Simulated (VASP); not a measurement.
# Eu (Fm-3m) in VASP: a series of runs

Runs on Eu. Level: PBE. Tasks: electric field gradients.

Everything below comes from runs of VASP 6.6.1. Logs are shortened: lines on timing, memory, paths and dates and some standing lists are left out, and cuts for length are marked.

**1. The cell of the first run**

It takes space group Fm-3m (No. 225, cubic). Conventional cell: a = 5.484 Å, b = 5.484 Å, c = 5.484 Å, α = 90.00°, β = 90.00°, γ = 90.00°. Eu (site symmetry m-3m) has 12 Eu at 3.88 Å within 5.1 Å.

This isn't the form of Eu at room conditions, which is bcc.

**2. Electric field gradients, PBE, collinear spin, ferromagnetic start**

INCAR

```
PREC     = Accurate       # precision mode
ENCUT    = 520            # plane-wave cutoff, eV
EDIFF    = 1E-8           # SCF threshold, eV
ISMEAR   = -1             # smearing method
SIGMA    = 0.03           # smearing width, eV
LREAL    = False          # projectors in reciprocal space
LASPH    = True           # aspherical terms in the spheres
NELM     = 150            # most SCF steps
ALGO     = Normal         # electronic algorithm
ISIF     = 2              # what is computed and relaxed
LWAVE    = False          # write WAVECAR
LCHARG   = False          # write CHGCAR
ISPIN    = 2              # spin polarisation
MAGMOM   = 7              # initial moments
LORBIT   = 11             # projections on sites
LMAXMIX  = 6              # l up to which the mixer works
GGA      = PE             # functional
LEFG     = True         
NBANDS   = 18             # bands
```

KPOINTS

```
Automatic mesh
0
Gamma
  12 12 12
```

POSCAR

```
Eu
1.0
    0.0000000000      2.7418205909      2.7418205909
    2.7418205909      0.0000000000      2.7418205909
    2.7418205909      2.7418205909      0.0000000000
Eu
1
Direct
    0.0000000000      0.0000000000      0.0000000000
```

Potentials or basis: VASP PAW PBE potentials, release 64 (Eu).

Command:

```bash
$ cat potpaw_PBE.64/Eu/POTCAR > POTCAR
$ mpirun -np 1 vasp_std > vasp.out
```

OUTCAR:

```text
PREC = Accurate
   ENCUT = 520
   EDIFF = 1E-8
   ISMEAR = -1
   LREAL = False
   LASPH = True
   NELM = 150
   ISIF = 2
   ISPIN = 2
   LORBIT = 11
   GGA = PE

 ion  position               nearest neighbor table
   1  0.000  0.000  0.000-

  LATTYP: Found a face centered cubic cell.
 ALAT       =     5.4836411818

  Lattice vectors:

 A1 = (   0.0000000000,   2.7418205909,   2.7418205909)
 A2 = (   2.7418205909,   0.0000000000,   2.7418205909)
 A3 = (   2.7418205909,   2.7418205909,   0.0000000000)

Analysis of symmetry for initial positions (statically):
=====================================================================
 Subroutine PRICEL returns:
 Original cell was already a primitive cell.

 Routine SETGRP: Setting up the symmetry group for a
 face centered cubic supercell.

 Subroutine GETGRP returns: Found 48 space group operations
 (whereof 48 operations were pure point group operations)
 out of a pool of 48 trial point group operations.

The static configuration has the point symmetry O_h .

Analysis of symmetry for dynamics (positions and initial velocities):
=====================================================================
 Subroutine PRICEL returns:
 Original cell was already a primitive cell.

 Routine SETGRP: Setting up the symmetry group for a
 face centered cubic supercell.

 Subroutine GETGRP returns: Found 48 space group operations
 (whereof 48 operations were pure point group operations)
 out of a pool of 48 trial point group operations.

The dynamic configuration has the point symmetry O_h .

Analysis of structural, dynamic, and magnetic symmetry:
=====================================================================
 Subroutine PRICEL returns:
 Original cell was already a primitive cell.

 Routine SETGRP: Setting up the symmetry group for a
 face centered cubic supercell.

 Subroutine GETGRP returns: Found 48 space group operations
 (whereof 48 operations were pure point group operations)
 out of a pool of 48 trial point group operations.

The overall configuration has the point symmetry O_h .

 Subroutine INISYM returns: Found 48 space group operations
 (whereof 48 operations are pure point group operations),
 and found     1 'primitive' translations

----------------------------------------------------------------------------------------

                                     Primitive cell

  volume of cell :      41.2237

  direct lattice vectors                    reciprocal lattice vectors
     0.000000000  2.741820591  2.741820591    -0.182360582  0.182360582  0.182360582
     2.741820591  0.000000000  2.741820591     0.182360582 -0.182360582  0.182360582
     2.741820591  2.741820591  0.000000000     0.182360582  0.182360582 -0.182360582

  length of vectors
     3.877519865  3.877519865  3.877519865     0.315857794  0.315857794  0.315857794

  position of ions in fractional coordinates (direct lattice)
     0.000000000  0.000000000  0.000000000

  ion indices of the primitive-cell ions
   primitive index   ion index
                 1           1

----------------------------------------------------------------------------------------

 KPOINTS: Automatic mesh

Automatic generation of k-mesh.
 Grid dimensions read from file:
 generate k-points for:   12   12   12

 Generating k-lattice:

  Cartesian coordinates                     Fractional coordinates (reciprocal lattice)
    -0.015196715  0.015196715  0.015196715     0.083333333  0.000000000  0.000000000
     0.015196715 -0.015196715  0.015196715     0.000000000  0.083333333  0.000000000
     0.015196715  0.015196715 -0.015196715     0.000000000  0.000000000  0.083333333

  Length of vectors
     0.026321483  0.026321483  0.026321483

[... 43 lines left out ...]
 SYSTEM =  unknown system
   PREC   = accura    normal or accurate (medium, high low for compatibility)
   ISTART =      0    job   : 0-new  1-cont  2-samecut
   ICHARG =      2    charge: 1-file 2-atom 10-const
   ISPIN  =      2    spin polarized calculation?
   LNONCOLLINEAR =      F non collinear calculations
   LSORBIT =      F    spin-orbit coupling
   LASPH  =      T    aspherical Exc in radial PAW
   ENCUT  =  520.0 eV  38.22 Ry    6.18 a.u.   7.21  7.21  7.21*2*pi/ulx,y,z
   NELM   =    150;   NELMIN=  2; NELMDL= -5     # of ELM steps
   EDIFF  = 0.1E-07   stopping-criterion for ELM
   LREAL  =      F    real-space projection
   EDIFFG = 0.1E-06   stopping-criterion for IOM
   NSW    =      0    number of steps for IOM
   IBRION =     -1    ionic relax: 0-MD 1-quasi-New 2-CG
   NFREE  =      0    steps in history (QN), initial steepest desc. (CG)
   ISIF   =      2    stress and relaxation
   ISYM   =      2    0-nonsym 1-usesym 2-fastsym
   POTIM  = 0.5000    time-step for ionic-motion
   TEBEG  =    0.0;   TEEND  =   0.0 temperature during run
   PSTRESS=    0.0 pullay stress
   NELECT =      17.0000    total number of electrons
   NUPDOWN=      -1.0000    fix difference up-down
   EMIN   =  10.00;   EMAX   =-10.00  energy-range for DOS
   EFERMI =   0.00;   METHOD = LEGACY
   ISMEAR =    -1;   SIGMA  =   0.03  broadening in eV -4-tet -1-fermi 0-gaus
   EFERMI_NEDOS =   21; number of points for ismear=-14 and -15
   IALGO  =     38    algorithm
   IMIX   =      4    mixing-type and parameters
     AMIX     =   0.40;   BMIX     =  1.00
     AMIX_MAG =   1.60;   BMIX_MAG =  1.00
  volume/ion in A,a.u.               =      41.22       278.19
  Fermi-wavevector in a.u.,A,eV,Ry     =   1.218546  2.302719 20.202686  1.484856
  Thomas-Fermi vector in A             =   2.353829
   LORBIT       =     11    0 simple, 1 ext, 2 COOP (PROOUT), +10 PAW based schemes
   GGA     = PE    functional components
   LHFCALC =     F    Hartree Fock is set to
   AEXX    =    0.0000 exact exchange contribution
   IVDW    =     0    specifies the selected vdW correction
   LEPSILON=     F    determine dielectric tensor
   LRPA    =     F    only Hartree local field effects (RPA)
 spin polarized calculation
  energy-cutoff  :      520.00
  volume of cell :       41.22
 maximum number of plane-waves:      1125
 NGX is ok and might be reduce to    30
   NGX = 15   NGY = 15   NGZ = 15

 number of electron      16.9999995 magnetization       7.5503375

 Free energy of the ion-electron system (eV)
  ---------------------------------------------------
  ext. energy  EPLUGINS =         0.00000000
  ---------------------------------------------------
  free energy    TOTEN  =       -11.46498494 eV

  energy without entropy =      -11.46074141  energy(sigma->0) =      -11.46286317

 E-fermi :   2.1353     XC(G=0):  -8.8882

 val. band max:        2.1291076812   @ k =   0.3333   0.3333   0.0000
 cond. band min:       2.1764232439   @ k =   0.4167   0.3333   0.0833
 fundamental gap:      0.0473155627
 Fermi energy:         2.1352720528

 spin component 1

 k-point     1 :       0.0000    0.0000    0.0000
  band No.  band energies     occupation
      1     -39.4494      1.00000
      2     -17.9941      1.00000
      3     -17.9941      1.00000
      4     -17.9941      1.00000
      5      -2.3364      1.00000
      6       1.5633      1.00000
[... 493 lines left out ...]
     17       7.6977      0.00000
     18       8.8090      0.00000

 [... further k-points ...]

 spin component 2

 k-point     1 :       0.0000    0.0000    0.0000
  band No.  band energies     occupation
      1     -36.2880      1.00000
      2     -15.6111      1.00000
      3     -15.6111      1.00000
      4     -15.6111      1.00000
      5      -1.2998      1.00000
      6       5.1100      0.00000
[... 493 lines left out ...]
     17       9.1282      0.00000
     18      10.2198      0.00000

 [... further k-points ...]

------------------------ aborting loop because EDIFF is reached ----------------------------------------

  FORCE on cell =-STRESS in cart. coord.  units (eV):
  Direction    XX          YY          ZZ          XY          YZ          ZX
  --------------------------------------------------------------------------------------
  -------------------------------------------------------------------------------------
  Total       -0.0536671     -0.0536671     -0.0536671      0.0000000      0.0000000      0.0000000
  in kB       -2.0857941     -2.0857941     -2.0857941      0.0000000      0.0000000      0.0000000
  external PRESSURE =      -2.0857941 kB  Pullay stress =       0.0000000 kB

 VOLUME and BASIS-vectors are now :
 -----------------------------------------------------------------------------
  energy-cutoff  :      520.00
  volume of cell :       41.22
      direct lattice vectors                 reciprocal lattice vectors
     0.000000000  2.741820591  2.741820591    -0.182360582  0.182360582  0.182360582
     2.741820591  0.000000000  2.741820591     0.182360582 -0.182360582  0.182360582
     2.741820591  2.741820591  0.000000000     0.182360582  0.182360582 -0.182360582

 POSITION                                       TOTAL-FORCE (eV/Angst)
 -----------------------------------------------------------------------------------
      0.00000      0.00000      0.00000         0.000000      0.000000      0.000000
 -----------------------------------------------------------------------------------
    total drift:                               -0.000000     -0.000000      0.000000

  FREE ENERGIE OF THE ION-ELECTRON SYSTEM (eV)
  ---------------------------------------------------
  free  energy   TOTEN  =       -11.4649849390 eV

  energy  without entropy=      -11.4607414060  energy(sigma->0) =      -11.46286317

 Electric field gradients (V/A^2)
---------------------------------------------------------------------
 ion       V_xx      V_yy      V_zz      V_xy      V_xz      V_yz
---------------------------------------------------------------------
   1      -0.000     0.000     0.000    -0.000    -0.000    -0.000
---------------------------------------------------------------------

 Electric field gradients after diagonalization (V/A^2)
 (convention: |V_zz| > |V_xx| > |V_yy|)
----------------------------------------------------------------------
 ion       V_xx      V_yy      V_zz     asymmetry (V_yy - V_xx)/ V_zz
----------------------------------------------------------------------
   1       0.000     0.000    -0.000       0.000
----------------------------------------------------------------------

           NMR quadrupolar parameters

 Cq : quadrupolar parameter    Cq=e*Q*V_zz/h
 eta: asymmetry parameters     (V_yy - V_xx)/ V_zz
 Q  : nuclear electric quadrupole moment in mb (millibarn)
----------------------------------------------------------------------
 ion       Cq(MHz)       eta       Q (mb)
----------------------------------------------------------------------
   1      -0.000       0.000       1.000
----------------------------------------------------------------------

 total charge

# of ion       s       p       d       f       tot
--------------------------------------------------
    1        2.084   5.706   0.326   6.627  14.742

 magnetization (x)

# of ion       s       p       d       f       tot
--------------------------------------------------
    1        0.001  -0.085   0.200   6.625   6.741
```

Wall time 100 s (1 thread of Intel Xeon Platinum 8559C (Emerald Rapids), shared host); peak memory 0.26 GiB.

Results:

- Free energy: -11.4650 eV
- Pressure: -0.2 GPa
- Net moment: 7.55 μB per cell
- Site moments: Eu +6.74 μB
- Largest electric field gradient by atom: under 0.05 V/Å² on every atom
- Valence electrons inside the program's atomic spheres: Eu 14.74

Levels at points of the mesh, in eV from the Fermi level:
Spin up:
| k point | band 9 | band 10 | band 11 | band 12 | band 13 | band 14 | band 15 | band 16 |
| --- | --- | --- | --- | --- | --- | --- | --- | --- |
| (0.00, 0.00, 0.00) | -0.45 | -0.33 | -0.33 | -0.33 | 1.78 | 1.78 | 1.78 | 3.75 |
| (0.50, 0.00, 0.00) | -0.42 | -0.33 | -0.33 | -0.33 | 0.64 | 1.63 | 1.63 | 5.19 |
| (0.50, 0.50, 0.00) | -0.48 | -0.44 | -0.35 | -0.35 | -0.33 | 1.92 | 5.22 | 5.60 |
Spin down:
```
           k point  band 3  band 4  band 5  band 6  band 7  band 8
(0.00, 0.00, 0.00)  -17.75  -17.75   -3.44    2.97    2.97    2.97
(0.50, 0.00, 0.00)  -17.82  -17.82   -0.79    1.61    2.74    2.74
(0.50, 0.50, 0.00)  -17.95  -17.95   -0.66    0.43    2.93    4.18
```

Caveat: spin-orbit coupling is left out, which moves the levels of the heavy elements; semilocal functionals describe open f shells poorly, which spoils levels, moments and volumes.

(Continued in part 2 of 2.)
